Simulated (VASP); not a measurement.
Input of a VASP 6.6.1 run:

Contents of INCAR:

```
ALGO = Normal
EDIFF = 1E-6
ENCUT = 520
GGA = PE
GGA_COMPAT = F
ISIF = 2
ISMEAR = -1
ISPIN = 2
LASPH = T
LCHARG = F
LORBIT = 11
LREAL = F
LWAVE = F
MAGMOM = 0 0 0 0.07 0 0 0 0.01 0 0 0 0.04 0 0 0.02 0 0.02 0 0 0.02 0.05 0 0.05
NBANDS = 82
NELM = 200
NUPDOWN = 1.0
PREC = Accurate
SIGMA = 0.01
```

File KPOINTS:

```
k-points
0
Gamma
  1 1 1
```

File POSCAR:

```
AlSi7O15
1.0
    0.0000000000      5.0813926894      7.0944098913
    5.0813926894      0.0000000000      7.0944098913
    5.0813926894      5.0813926894      0.0000000000
Si Al O
7 1 15
Direct
    0.2466389574      0.2542296407      0.4632997282
    0.7365637188      0.7588386134      0.9601502830
    0.0784297449      0.6621081117      0.1239992404
    0.5893599686      0.1719106551      0.6082017706
    0.4192032027      0.8366731223      0.3753237626
    0.9270370881      0.3253225557      0.8865405051
    0.0190408742     -0.0040456803      0.2862612355
    0.5209606460      0.4918266238      0.7867633925
    0.0948420412      0.2325038106      0.6795899821
    0.5452307826      0.7732800449      0.1468541765
    1.0328764572      0.8244495142      0.2312439595
    0.3955317444      0.2870057605      0.5033843693
    0.8728406183      0.7790873497      1.0349132835
    0.1933354623      0.8844399431      0.4182055047
    0.7223283431      0.3451335929      0.9126627652
    0.0446807410      0.1564907758      0.0811052561
    0.5462449203      0.6433031639      0.5501555555
    0.3900192079      0.0442221258      0.3710045666
    0.8746600665      0.5480732950      0.8717327815
    0.2786679009      0.5911903603      0.9374501746
    0.7913029681      0.1378314085      0.4320092340
    0.1059233430      0.4591888391      0.3020029541
    0.6323327682      0.9598254857      0.7715033453
```

Potentials or basis: VASP PAW PBE potentials, release 64 (Si, Al, O).

Run with:

```console
$ cat potpaw_PBE.64/Si/POTCAR potpaw_PBE.64/Al/POTCAR potpaw_PBE.64/O/POTCAR > POTCAR
$ mpirun -np 1 vasp_gam > vasp.out
```

Question: What does it give for the pressure?

Answer: 0.6 GPa.

Question: What does it give for the largest force?

Answer: 0.085 eV/Å.

Stress tensor (GPa, compression positive):
```
-0.47 -0.04 -2.27
-0.04  1.32 -0.29
-2.27 -0.29  0.95
```

Caveat: the k points lie up to 0.98 Å⁻¹ apart, too coarse for converged energies, forces and pressures; the total moment is fixed, so each spin has its own Fermi level and the state may be an excited one.

Run time: the PBE single point behind this (23 atoms in its input) needed 2.9 min of wall time on one MPI rank of Intel Xeon 8481C. The host was shared with other jobs.
